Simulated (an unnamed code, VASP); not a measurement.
# SiGe2C2: VASP beside the unnamed code

File INCAR:

```
PREC = Accurate
ENCUT = 600
EDIFF = 1E-6
ISMEAR = 0
SIGMA = 0.1
LREAL = F
LASPH = T
NELM = 80
ALGO = Normal
ISIF = 3
LWAVE = F
LCHARG = F
GGA = PE
IBRION = 2
NSW = 90
EDIFFG = -0.04
```

The input KPOINTS:

```
regular mesh
0
Gamma
  4 4 4
```

File POSCAR:

```
SiGe2C2
1.0
    3.8944287600      0.0000000000      0.0000000000
    0.0000000000      3.8944287600      0.0000000000
    0.0000000000      0.0000000000      3.9559710500
Si Ge C
1 2 2
Direct
    0.5000000000      0.5000000000      0.5000000000
    0.0000000000      0.5000000000      0.5000000000
    0.5000000000      0.0000000000      0.5000000000
    0.0000000000      0.0000000000      0.0000000000
    0.5000000000      0.5000000000      0.0000000000
```

Input for the unnamed code:

```yaml
crystal:
  lattice:
    - [3.89442876, 0.0, 0.0]
    - [0.0, 3.89442876, 0.0]
    - [0.0, 0.0, 3.95597105]
  atoms:
    - { symbol: Si, position: [0.5, 0.5, 0.5] }
    - { symbol: Ge, position: [0.0, 0.5, 0.5] }
    - { symbol: Ge, position: [0.5, 0.0, 0.5] }
    - { symbol: C, position: [0.0, 0.0, 0.0] }
    - { symbol: C, position: [0.5, 0.5, 0.0] }
basis:
  ecutwfc: 420
kpoints:
  mp_grid: { grid: [4, 4, 4] }
hamiltonian:
  xc: pbe
scf:
  occupations: { method: gaussian, width: 0.1 }
  lower_state_search: "off"
output:
  forces: true
  stress: true
  eigenvalues: true
relax:
  adjacent_minimum: "off"
  f_tol: 0.04
  max_steps: 70
  cell: { stress_tol: 0.4 }
```

Alike in both runs: task relaxation of cell and atoms; functional PBE; k mesh 4 × 4 × 4; occupations gaussian, width 0.1 eV; no spin polarisation.

|  | VASP | unnamed code |
| --- | --- | --- |
| version | VASP 6.6.1 | unnamed code |
| potentials or method | VASP PAW PBE potentials, release 64 (Si, Ge_d, C), cutoff 600 eV | scalar-relativistic, plane waves, PAW |
| valence electrons in the cell | 40 | 40 |

The unnamed code gave:

* gap on the k mesh at the Fermi level, each at its own relaxed structure (eV): none
* relaxed volume (Å³/atom): 16.59
* relaxed length of the cell vector where the two differ most in proportion (Å): 4.908

Task: What did VASP give for the same quantities?

Result: gap on the k mesh at the Fermi level, each at its own relaxed structure (eV): none; relaxed volume (Å³/atom): 16.47; relaxed length of the cell vector where the two differ most in proportion (Å): 4.890.

A gap of «none» marks a metal or a gap that the smearing closes.

The k mesh is coarse, so the values compare programs but aren't converged. Noted on VASP's run: the volume moved by over 15 %.

Cost of the runs:

|  | VASP | unnamed code |
| --- | --- | --- |
| wall time | not given | 24 s |
| run on | 1 core | 1 thread |
| processor | Intel Xeon Platinum 8259CL (Skylake/Cascade Lake) | AMD EPYC 7R43 (Zen 3) |
| launch command | `mpirun -np 1 vasp_std > vasp.out` | `dft run input.yaml --threads 1 --pin off --max-ram 2560MiB --backend cpu --events-out ev --progress --plain --runs-dir out` |

Each run was timed once on a shared host, so it is rough. The unnamed code's time covers its whole relaxation, of 15 steps. The unnamed code was a development build. These times show the scale of the cost.
